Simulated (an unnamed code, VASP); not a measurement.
Two plane-wave programs on NiMoIrPdW

```
Ni Mo Pd Ir W
1.0
     2.34460   -1.43138    0.00906
     2.34460    1.43138    0.00906
    -2.20600    0.00000   10.92374
Ni Mo Pd Ir W
1 1 1 1 1
Direct
  0.49838 0.49838 0.29525
  0.31773 0.31773 0.91207
  0.24733 0.24733 0.49061
  0.74982 0.74982 0.10802
  0.68673 0.68673 0.69406
```

Alike in both runs: task relaxation of cell and atoms; functional PBE; k mesh 8 × 8 × 2; occupations fermi-dirac, width 0.05 eV; collinear spin.

|  | VASP | unnamed code |
| --- | --- | --- |
| version | VASP 6.6.1 | unnamed code |
| potentials or method | VASP PAW PBE potentials, release 64 (Ni, Mo_sv, Pd, Ir, W_sv) | unnamed-code PAW |
| plane-wave cutoff (eV) | 600 | 420 |
| valence electrons in the cell | 57 | 81 |

|  | VASP | unnamed code | unnamed code less VASP |
| --- | --- | --- | --- |
| gap on the k mesh at the Fermi level, each at its own relaxed structure (eV) | none | none | - |
| net moment per atom (μB) | 0.00 | 0.00 | 0.000 |
| relaxed volume (Å³/atom) | 14.67 | 14.66 | -0.015 |
| relaxed length of the cell vector where the two differ most in proportion (Å) | 2.749 | 2.748 | -0.0016 |

A gap of «none» marks a metal or a gap that the smearing closes. VASP's potentials hold 57 valence electrons a cell and the unnamed code's 81, so a difference there can come from the potentials and not from the codes.

Spin-orbit coupling is off throughout. Noted on the unnamed code's run: the plane-wave basis is chosen anew once the cell has moved, so the energies of steps on either side of that aren't comparable.

Run times:

|  | VASP | unnamed code |
| --- | --- | --- |
| wall time | not given | 50 s |
| run on | 1 core | 8 threads |
| processor | Intel Xeon 6975P-C (Granite Rapids) | Arm Neoverse V2 |
| launch command | `mpirun -np 1 vasp_std > vasp.out` | `dft run input.yaml --threads 8 --pin off --max-ram 20480MiB --backend cpu --events-out ev --progress --plain --runs-dir out` |

Each time is that of a single run on a host shared with other jobs, which can slow it. The unnamed code's time covers its whole relaxation, of 6 steps. The unnamed code was a development build.
